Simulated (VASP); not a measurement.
A run of VASP 6.6.1:

INCAR

```
PREC = Accurate
ENCUT = 400
EDIFF = 1E-6
ISMEAR = 0
SIGMA = 0.1
LREAL = False
LASPH = True
NELM = 120
ALGO = Normal
ISIF = 2
LWAVE = False
LCHARG = False
LDIPOL = True
IDIPOL = 3
DIPOL = 0.5 0.5 0.496
GGA = PE
NBANDS = 26
GGA_COMPAT = False
NELMDL = -8
```

The input KPOINTS:

```
regular mesh
0
Gamma
  11 11 1
```

The input POSCAR:

```
Nb
1.0
    2.8675105722      0.0000000000      0.0000000000
   -0.9558368574      2.7035148943      0.0000000000
    0.0000000000      0.0000000000     18.6826251559
Nb
3
Direct
    0.5000000000      0.5000000000      0.3746796792
    0.0000000000      0.0000000000      0.4960901817
    0.5000000000      0.5000000000      0.6174911658
```

Potentials or basis: VASP PAW PBE potentials, release 64 (Nb_sv).

Launch:

```bash
$ cat potpaw_PBE.64/Nb_sv/POTCAR > POTCAR
$ mpirun -np 1 vasp_std > vasp.out
```

Hardware: 1 thread of Intel(R) Xeon(R) Processor (Emerald Rapids), on a shared host.

Q: Estimate the wall time of this run.

A: Run time: 2.6 min on 1 thread of Intel(R) Xeon(R) Processor (Emerald Rapids), with other jobs on the host, peak memory 0.24 GiB. Counts: scf iterations 28, k points 36.
